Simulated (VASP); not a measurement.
The system is PbS.

```
CELL_PARAMETERS angstrom
0.00000 2.94850 2.94850
2.94850 0.00000 2.94850
2.94850 2.94850 0.00000
ATOMIC_POSITIONS crystal
Pb 0.00000 0.00000 0.00000
S 0.50000 0.50000 0.50000
```

| Quantity | Value |
| --- | --- |
| Program | VASP 6.6.1 |
| Task | relaxation of cell and atoms |
| Functional | PBE |
| Potentials or basis | VASP PAW PBE potentials, release 64 (Pb_d, S) |
| Cutoff | 500 eV |
| k mesh | 5 × 5 × 5 |
| Occupations | fermi-dirac, width 0.1 eV |
| Spin | no spin polarisation |

At the start: pressure 3.1 GPa; volume 25.63 Å³/atom.

Task: How do energy, volume and symmetry change on relaxing?

Result: Over 3 steps the energy falls by 12.6 meV/atom and the volume is 27.00 Å³/atom (+5.4 %); space group Fm-3m (No. 225, to 0.1 Å) before and after.

Step by step:
| step | energy change (eV) | largest force (eV/Å) | pressure (GPa) | volume (Å³) |
| --- | --- | --- | --- | --- |
| 1 | 0.0000 | 0.0000 | 3.07 | 51.27 |
| 2 | -0.0223 | 0.0000 | -0.91 | 55.00 |
| 3 | -0.0251 | 0.0000 | 0.01 | 54.01 |

Final structure:
```
CELL_PARAMETERS angstrom
0.00000 3.00017 3.00017
3.00017 0.00000 3.00017
3.00017 3.00017 0.00000
ATOMIC_POSITIONS crystal
Pb 0.00000 0.00000 0.00000
S 0.50000 0.50000 0.50000
```

Run time: the PBE cell relaxation behind this (2 atoms in its input) took 21 s (wall time) on one MPI rank of Intel Xeon 8481C. The command was `mpirun -np 1 vasp_std > vasp.out`. The host was shared with other jobs.
